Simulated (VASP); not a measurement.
# Al (P6_3/mmc) in VASP: a series of runs

Al is run at these levels: PBEsol; tasks: single point, relaxation of cell and atoms.

Everything below comes from runs of VASP 6.6.1. Logs are shortened: lines on timing, memory, paths and dates and some standing lists are left out, and cuts for length are marked.

**1. The cell of the first run**

It takes space group P6_3/mmc (No. 194, hexagonal). The conventional cell has a = 2.845 Å, b = 2.845 Å, c = 4.654 Å, α = 90.00°, β = 90.00°, γ = 120.00°. Within 3.7 Å of Al (site symmetry -6m2) lie 12 Al at 2.85 Å.

This isn't the form of Al at room conditions, which is fcc.

**2. Single point, PBEsol**

File INCAR:

```
SYSTEM = Al
  ALGO = Normal
  EDIFF = 1E-6
  ENCUT = 500
  GGA = PS
  GGA_COMPAT = .False.
  ISIF = 2
  ISMEAR = -1
  LASPH = .True.
  LCHARG = .True.
  LELF = .True.
  LREAL = .False.
  LVHAR = .True.
  LWAVE = .False.
  NBANDS = 10
  NELM = 120
  PREC = Accurate
  SIGMA = 0.1
```

File KPOINTS:

```
k-points
0
Gamma
  17 17 10
  0 0 0
```

File POSCAR:

```
Al
1.0
    2.8454993653      0.0000000000      0.0000000000
   -1.4227496827      2.4642747368      0.0000000000
    0.0000000000      0.0000000000      4.6540446341
Al
2
Direct
    0.3333333333      0.6666666667      0.2500000000
    0.6666666667      0.3333333333      0.7500000000
```

Potentials or basis: VASP PAW PBE potentials, release 64 (Al).

Command:

```
> cat potpaw_PBE.64/Al/POTCAR > POTCAR
> mpirun -np 1 vasp_std > vasp.out
```

OUTCAR:

```text
SYSTEM = Al
   EDIFF = 1E-6
   ENCUT = 500
   GGA = PS
   ISIF = 2
   ISMEAR = -1
   LASPH = .True.
   LREAL = .False.
   NELM = 120
   PREC = Accurate

 ion  position               nearest neighbor table
   1  0.333  0.667  0.250-   2 2.85   2 2.85   2 2.85   2 2.85   2 2.85   2 2.85
   2  0.667  0.333  0.750-   1 2.85   1 2.85   1 2.85   1 2.85   1 2.85   1 2.85

  LATTYP: Found a hexagonal cell.
 ALAT       =     2.8454993653
 C/A-ratio  =     1.6355809778

  Lattice vectors:

 A1 = (   2.8454993653,   0.0000000000,   0.0000000000)
 A2 = (  -1.4227496827,   2.4642747368,   0.0000000000)
 A3 = (   0.0000000000,   0.0000000000,   4.6540446341)

Analysis of symmetry for initial positions (statically):
=====================================================================
 Subroutine PRICEL returns:
 Original cell was already a primitive cell.

 Routine SETGRP: Setting up the symmetry group for a
 hexagonal supercell.

 Subroutine GETGRP returns: Found 24 space group operations
 (whereof 12 operations were pure point group operations)
 out of a pool of 24 trial point group operations.

The static configuration has the point symmetry D_3d.
 The point group associated with its full space group is D_6h.

Analysis of symmetry for dynamics (positions and initial velocities):
=====================================================================
 Subroutine PRICEL returns:
 Original cell was already a primitive cell.

 Routine SETGRP: Setting up the symmetry group for a
 hexagonal supercell.

 Subroutine GETGRP returns: Found 24 space group operations
 (whereof 12 operations were pure point group operations)
 out of a pool of 24 trial point group operations.

The dynamic configuration has the point symmetry D_3d.
 The point group associated with its full space group is D_6h.

 Subroutine INISYM returns: Found 24 space group operations
 (whereof 12 operations are pure point group operations),
 and found     1 'primitive' translations

----------------------------------------------------------------------------------------

                                     Primitive cell

  volume of cell :      32.6346

  direct lattice vectors                    reciprocal lattice vectors
     2.845499365  0.000000000  0.000000000     0.351432164  0.202899455  0.000000000
    -1.422749683  2.464274737  0.000000000     0.000000000  0.405798909  0.000000000
     0.000000000  0.000000000  4.654044634     0.000000000  0.000000000  0.214866869

  length of vectors
     2.845499365  2.845499365  4.654044634     0.405798909  0.405798909  0.214866869

  position of ions in fractional coordinates (direct lattice)
     0.333333333  0.666666667  0.250000000
     0.666666667  0.333333333  0.750000000

  ion indices of the primitive-cell ions
   primitive index   ion index
                 1           1
                 2           2

----------------------------------------------------------------------------------------

 KPOINTS: k-points

Automatic generation of k-mesh.
 Grid dimensions read from file:
 generate k-points for:   17   17   10

 Generating k-lattice:

  Cartesian coordinates                     Fractional coordinates (reciprocal lattice)
     0.020672480  0.011935262  0.000000000     0.058823529  0.000000000  0.000000000
     0.000000000  0.023870524  0.000000000     0.000000000  0.058823529  0.000000000
     0.000000000  0.000000000  0.021486687     0.000000000  0.000000000  0.100000000

  Length of vectors
     0.023870524  0.023870524  0.021486687

  Shift w.r.t. Gamma in fractional coordinates (k-lattice)
     0.000000000  0.000000000  0.000000000

 Subroutine IBZKPT returns following result:
 ===========================================

 Found    198 irreducible k-points:

 Following reciprocal coordinates:
            Coordinates               Weight
  0.000000  0.000000  0.000000      1.000000
  0.058824 -0.000000  0.000000      6.000000
  0.117647 -0.000000  0.000000      6.000000
  0.176471 -0.000000  0.000000      6.000000
  0.235294 -0.000000  0.000000      6.000000
  0.294118 -0.000000  0.000000      6.000000
[... 16 lines left out ...]
  0.411765  0.117647  0.000000     12.000000
  0.176471  0.176471  0.000000      6.000000
 [... further k-points ...]
   k-points           NKPTS =    198   k-points in BZ     NKDIM =    198   number of bands    NBANDS=     10
   number of dos      NEDOS =    301   number of ions     NIONS =      2
   total plane-waves  NPLWV =  20736
   dimension x,y,z NGX =    24 NGY =   24 NGZ =   36
   dimension x,y,z NGXF=    48 NGYF=   48 NGZF=   72
   ions per type =               2
   NGX,Y,Z   is equivalent  to a cutoff of  14.02, 14.02, 12.86 a.u.
   NGXF,Y,Z  is equivalent  to a cutoff of  28.04, 28.04, 25.72 a.u.
 SYSTEM =  Al
   PREC   = accura    normal or accurate (medium, high low for compatibility)
   ISTART =      0    job   : 0-new  1-cont  2-samecut
   ICHARG =      2    charge: 1-file 2-atom 10-const
   ISPIN  =      1    spin polarized calculation?
   LNONCOLLINEAR =      F non collinear calculations
   LSORBIT =      F    spin-orbit coupling
   LASPH  =      T    aspherical Exc in radial PAW
   ENCUT  =  500.0 eV  36.75 Ry    6.06 a.u.   5.19  5.19  8.49*2*pi/ulx,y,z
   NELM   =    120;   NELMIN=  2; NELMDL= -5     # of ELM steps
   EDIFF  = 0.1E-05   stopping-criterion for ELM
   LREAL  =      F    real-space projection
   EDIFFG = 0.1E-04   stopping-criterion for IOM
   NSW    =      0    number of steps for IOM
   IBRION =     -1    ionic relax: 0-MD 1-quasi-New 2-CG
   NFREE  =      0    steps in history (QN), initial steepest desc. (CG)
   ISIF   =      2    stress and relaxation
   ISYM   =      2    0-nonsym 1-usesym 2-fastsym
   POTIM  = 0.5000    time-step for ionic-motion
   TEBEG  =    0.0;   TEEND  =   0.0 temperature during run
   PSTRESS=    0.0 pullay stress
   NELECT =       6.0000    total number of electrons
   NUPDOWN=      -1.0000    fix difference up-down
   EMIN   =  10.00;   EMAX   =-10.00  energy-range for DOS
   EFERMI =   0.00;   METHOD = LEGACY
   ISMEAR =    -1;   SIGMA  =   0.10  broadening in eV -4-tet -1-fermi 0-gaus
   EFERMI_NEDOS =   21; number of points for ismear=-14 and -15
   IALGO  =     38    algorithm
   IMIX   =      4    mixing-type and parameters
     AMIX     =   0.40;   BMIX     =  1.00
     AMIX_MAG =   1.60;   BMIX_MAG =  1.00
  volume/ion in A,a.u.               =      16.32       110.11
  Fermi-wavevector in a.u.,A,eV,Ry     =   0.930892  1.759130 11.790258  0.866559
  Thomas-Fermi vector in A             =   2.057328
   LORBIT       =      0    0 simple, 1 ext, 2 COOP (PROOUT), +10 PAW based schemes
   GGA     = PS    functional components
   LHFCALC =     F    Hartree Fock is set to
   AEXX    =    0.0000 exact exchange contribution
   IVDW    =     0    specifies the selected vdW correction
   LEPSILON=     F    determine dielectric tensor
   LRPA    =     F    only Hartree local field effects (RPA)
 non-spin polarized calculation
  energy-cutoff  :      500.00
  volume of cell :       32.63
 maximum number of plane-waves:       845
 NGX is ok and might be reduce to    24

 number of electron       6.0000000 magnetization

 Free energy of the ion-electron system (eV)
  ---------------------------------------------------
  ext. energy  EPLUGINS =         0.00000000
  ---------------------------------------------------
  free energy    TOTEN  =        -8.13190401 eV

  energy without entropy =       -8.10494419  energy(sigma->0) =       -8.11842410

 E-fermi :   8.0690     XC(G=0): -10.2987

 val. band max:        8.0610530950   @ k =   0.0588  -0.0000   0.3000
 cond. band min:       8.1025409350   @ k =   0.2941  -0.0000   0.2000
 fundamental gap:      0.0414878400
 Fermi energy:         8.0690218617

 k-point     1 :       0.0000    0.0000    0.0000
  band No.  band energies     occupation
      1      -3.1431      2.00000
      2       3.4216      2.00000
      3       3.6520      2.00000
      4      18.7366      0.00000
      5      18.7366      0.00000
      6      19.1083      0.00000
      7      19.1083      0.00000
      8      20.1868      0.00000
      9      22.1957      0.00000
     10      22.4465      0.00000

 k-point     2 :       0.0588   -0.0000    0.0000
  band No.  band energies     occupation
      1      -3.0588      2.00000
      2       3.4997      2.00000
      3       3.7343      2.00000
      4      17.0463      0.00000
      5      17.7526      0.00000
      6      18.9431      0.00000
      7      20.2354      0.00000
      8      20.9001      0.00000
      9      22.2779      0.00000
     10      22.6714      0.00000

 k-point     3 :       0.1176   -0.0000    0.0000
  band No.  band energies     occupation
      1      -2.8063      2.00000
      2       3.7340      2.00000
      3       3.9802      2.00000
      4      14.8477      0.00000
      5      16.7495      0.00000
      6      18.1026      0.00000
      7      20.5913      0.00000
      8      20.7313      0.00000
      9      21.6270      0.00000
     10      22.0032      0.00000

 k-point     4 :       0.1765   -0.0000    0.0000
  band No.  band energies     occupation
      1      -2.3864      2.00000
      2       4.1245      2.00000
      3       4.3860      2.00000
      4      12.6801      0.00000
      5      15.8877      0.00000
      6      17.1187      0.00000
      7      18.6744      0.00000
      8      19.0478      0.00000
      9      21.4688      0.00000
     10      21.9321      0.00000

 k-point     5 :       0.2353   -0.0000    0.0000
  band No.  band energies     occupation
      1      -1.8009      2.00000
      2       4.6711      2.00000
      3       4.9430      2.00000
      4      10.6218      0.00000
      5      15.1703      0.00000
      6      15.9749      0.00000
      7      16.6481      0.00000
      8      17.6502      0.00000
      9      20.8467      0.00000
     10      21.1684      0.00000

 k-point     6 :       0.2941   -0.0000    0.0000
  band No.  band energies     occupation
      1      -1.0517      2.00000
      2       5.3732      2.00000
      3       5.6218      2.00000
      4       8.7217      0.00292
      5      14.5836      0.00000
      6      14.5972      0.00000
      7      14.7312      0.00000
      8      16.6756      0.00000
      9      20.3441      0.00000
     10      20.5429      0.00000
[... 183 lines left out ...]
 k-point    21 :       0.2941    0.1176    0.0000
  band No.  band energies     occupation
      1       0.1053      2.00000
      2       6.3324      2.00000
      3       6.4626      2.00000
      4       7.5202      1.99177
      5      10.9854      0.00000
      6      13.1567      0.00000
      7      13.7730      0.00000
      8      17.3240      0.00000
      9      17.5052      0.00000
     10      19.1177      0.00000

 k-point    22 :       0.3529    0.1176    0.0000
  band No.  band energies     occupation
      1       1.1699      2.00000
      2       5.2138      2.00000
      3       7.4644      1.99528
      4       7.9583      1.50310
      5      10.5492      0.00000
      6      11.5486      0.00000
      7      12.3904      0.00000
      8      16.9882      0.00000
      9      17.2295      0.00000
     10      18.8374      0.00000

 k-point    23 :       0.4118    0.1176    0.0000
  band No.  band energies     occupation
      1       2.3835      2.00000
      2       3.7527      2.00000
      3       8.5584      0.01488
      4       8.9655      0.00026
      5       9.9415      0.00000
      6      10.1487      0.00000
      7      11.5192      0.00000
      8      16.8220      0.00000
      9      17.0909      0.00000
     10      18.6951      0.00000

 k-point    24 :       0.1765    0.1765    0.0000
  band No.  band energies     occupation
      1      -0.8857      2.00000
      2       5.5293      2.00000
      3       5.7856      2.00000
      4      10.0654      0.00000
      5      10.2429      0.00000
      6      15.6453      0.00000
      7      16.1934      0.00000
      8      16.9666      0.00000
      9      16.9882      0.00000
     10      21.3954      0.00000

 [... further k-points ...]

------------------------ aborting loop because EDIFF is reached ----------------------------------------

  FORCE on cell =-STRESS in cart. coord.  units (eV):
  Direction    XX          YY          ZZ          XY          YZ          ZX
  --------------------------------------------------------------------------------------
  -------------------------------------------------------------------------------------
  Total        0.0124501      0.0124501      0.0169738     -0.0000000      0.0000000      0.0000000
  in kB        0.6112287      0.6112287      0.8333202     -0.0000000      0.0000000      0.0000000
  external PRESSURE =       0.6852592 kB  Pullay stress =       0.0000000 kB

 VOLUME and BASIS-vectors are now :
 -----------------------------------------------------------------------------
  energy-cutoff  :      500.00
  volume of cell :       32.63
      direct lattice vectors                 reciprocal lattice vectors
     2.845499365  0.000000000  0.000000000     0.351432164  0.202899455  0.000000000
    -1.422749683  2.464274737  0.000000000     0.000000000  0.405798909  0.000000000
     0.000000000  0.000000000  4.654044634     0.000000000  0.000000000  0.214866869

 POSITION                                       TOTAL-FORCE (eV/Angst)
 -----------------------------------------------------------------------------------
     -0.00000      1.64285      1.16351         0.000000     -0.000000      0.000000
      1.42275      0.82142      3.49053         0.000000      0.000000      0.000000
 -----------------------------------------------------------------------------------
    total drift:                                0.000000     -0.000000     -0.000000

  FREE ENERGIE OF THE ION-ELECTRON SYSTEM (eV)
  ---------------------------------------------------
  free  energy   TOTEN  =        -8.1319040057 eV

  energy  without entropy=       -8.1049441940  energy(sigma->0) =       -8.11842410
```

Run time: 38 s. Hardware: 1 thread of Intel Xeon (Emerald Rapids), shared host; peak memory 0.18 GiB.

What came out:

| Property | Result |
| --- | --- |
| Free energy | -8.1319 eV |
| Pressure | 0.1 GPa |
| Band gap on the k mesh | zero (bands 3 and 4 overlap by 7.33 eV) |

Levels at points of the mesh, in eV from the Fermi level:
```
           k point  band 1  band 2  band 3  band 4  band 5  band 6  band 7
(0.00, 0.00, 0.00)  -11.21   -4.65   -4.42   10.67   10.67   11.04   11.04
(0.00, 0.00, 0.50)   -9.51   -9.51    3.43    3.43   11.89   11.89   11.89
```

Caveat: the PAW data sets were made with another functional, which shifts forces and pressure a little.

**3. Relaxation of cell and atoms, PBEsol**

This run uses another cell than the first one, of 16.18 Å³/atom.

File INCAR:

```
PREC = Accurate ; ENCUT = 500
EDIFF = 1E-7 ; ISMEAR = -1
SIGMA = 0.1 ; LREAL = F
LASPH = T ; NELM = 120
ALGO = Normal ; ISIF = 3
LWAVE = F ; LCHARG = F
GGA = PS ; IBRION = 2
NSW = 60 ; EDIFFG = -0.005
GGA_COMPAT = F ; NELMIN = 4
```

File KPOINTS:

```
regular mesh
0
Gamma
  17 17 10
```

File POSCAR:

```
Al
1.0
    2.8463880775      0.0000000000      0.0000000000
   -1.4231940388      2.4650443841      0.0000000000
    0.0000000000      0.0000000000      4.6111486856
Al
2
Direct
    0.3333333333      0.6666666667      0.2500000000
    0.6666666667      0.3333333333      0.7500000000
```

Potentials or basis: VASP PAW PBE potentials, release 64 (Al).

Command:

```
> cat potpaw_PBE.64/Al/POTCAR > POTCAR
> mpirun -np 1 vasp_std > vasp.out
```

OUTCAR:

```text
PREC = Accurate
   ENCUT = 500
   EDIFF = 1E-7
   ISMEAR = -1
   LREAL = F
   LASPH = T
   NELM = 120
   ISIF = 3
   GGA = PS
   IBRION = 2
   NSW = 60
   EDIFFG = -0.005
   NELMIN = 4

 ion  position               nearest neighbor table
   1  0.333  0.667  0.250-   2 2.83   2 2.83   2 2.83   2 2.83   2 2.83   2 2.83
   2  0.667  0.333  0.750-   1 2.83   1 2.83   1 2.83   1 2.83   1 2.83   1 2.83

  LATTYP: Found a hexagonal cell.
 ALAT       =     2.8463880775
 C/A-ratio  =     1.6200000000

  Lattice vectors:

 A1 = (   2.8463880775,   0.0000000000,   0.0000000000)
 A2 = (  -1.4231940388,   2.4650443841,   0.0000000000)
 A3 = (   0.0000000000,   0.0000000000,   4.6111486856)

Analysis of symmetry for initial positions (statically):
=====================================================================
 Subroutine PRICEL returns:
[... 332 lines left out ...]
 fundamental gap:      0.0419623241
 Fermi energy:         8.0615279172

 k-point     1 :       0.0000    0.0000    0.0000
  band No.  band energies     occupation
      1      -3.1456      2.00000
      2       3.4171      2.00000
      3       3.6458      2.00000
      4      18.7230      0.00000
      5      18.7230      0.00000
      6      19.0967      0.00000
      7      19.0967      0.00000
[... 221 lines left out ...]
 k-point    24 :       0.1765    0.1765    0.0000
  band No.  band energies     occupation
      1      -0.8893      2.00000
      2       5.5239      2.00000
      3       5.7788      2.00000
      4      10.0576      0.00000
      5      10.2331      0.00000
      6      15.6349      0.00000
      7      16.1815      0.00000

 [... further k-points ...]

------------------------ aborting loop because EDIFF is reached ----------------------------------------

  FORCE on cell =-STRESS in cart. coord.  units (eV):
  Direction    XX          YY          ZZ          XY          YZ          ZX
  --------------------------------------------------------------------------------------
  -------------------------------------------------------------------------------------
  Total        0.0010509      0.0010509      0.0052699     -0.0000000     -0.0000000      0.0000000
  in kB        0.0515561      0.0515561      0.2585417     -0.0000000     -0.0000000      0.0000000
  external PRESSURE =       0.1205513 kB  Pullay stress =       0.0000000 kB
[... 17 lines left out ...]
  FREE ENERGIE OF THE ION-ELECTRON SYSTEM (eV)
  ---------------------------------------------------
  free  energy   TOTEN  =        -8.1318907726 eV

  energy  without entropy=       -8.1049163102  energy(sigma->0) =       -8.11840354

 reached required accuracy - stopping structural energy minimisation
```

CONTCAR:

```text
Al
   1.00000000000000
     2.8461829943420196    0.0000000000000056    0.0000000000000000
    -1.4230914972210014    2.4648667768753096   -0.0000000000000000
     0.0000000000000000    0.0000000000000000    4.6550961979753378
  Al
     2
Direct
     0.3333333332999970    0.6666666667000030    0.2500000000000000
     0.6666666667000030    0.3333333332999970    0.7500000000000000

  0.00000000E+00  0.00000000E+00  0.00000000E+00
  0.00000000E+00  0.00000000E+00  0.00000000E+00
```

It took 57 s on 1 thread of Intel Xeon (Emerald Rapids), shared host; peak memory 0.17 GiB.

What came out:

```yaml
Free_energy: -8.1319 eV
Relaxed_volume: 16.33 Å³/atom
Relaxed_cell: a = 2.846 Å, b = 2.846 Å, c = 4.655 Å, α = 90.00°, β = 90.00°, γ = 120.00°
Space_group_after_relaxing_to_0.1_Å: P6_3/mmc (No. 194)
Energy_gained_by_relaxing: 0.6 meV/atom
Ionic_steps: 5
Pressure_after_relaxing: 0.0 GPa
Band_gap_on_the_k_mesh: zero (bands 3 and 4 overlap by 7.33 eV)
```

Step by step:
```tsv
step	energy change (eV)	largest force (eV/Å)	pressure (GPa)	volume (Å³)
1	0.0000	0.0000	0.77	32.35
2	-0.0009	0.0000	-0.13	32.72
3	-0.0009	0.0000	-0.07	32.69
4	-0.0010	0.0000	-0.05	32.68
5	-0.0011	0.0000	0.01	32.66
```

Final structure:
```
CELL_PARAMETERS angstrom
2.84618 0.00000 0.00000
-1.42309 2.46487 0.00000
0.00000 0.00000 4.65510
ATOMIC_POSITIONS crystal
Al 0.33333 0.66667 0.25000
Al 0.66667 0.33333 0.75000
```

Caveat: the PAW data sets were made with another functional, which shifts forces and pressure a little.

The gap in the log of VASP goes by the Fermi energy; the results here count the filled bands.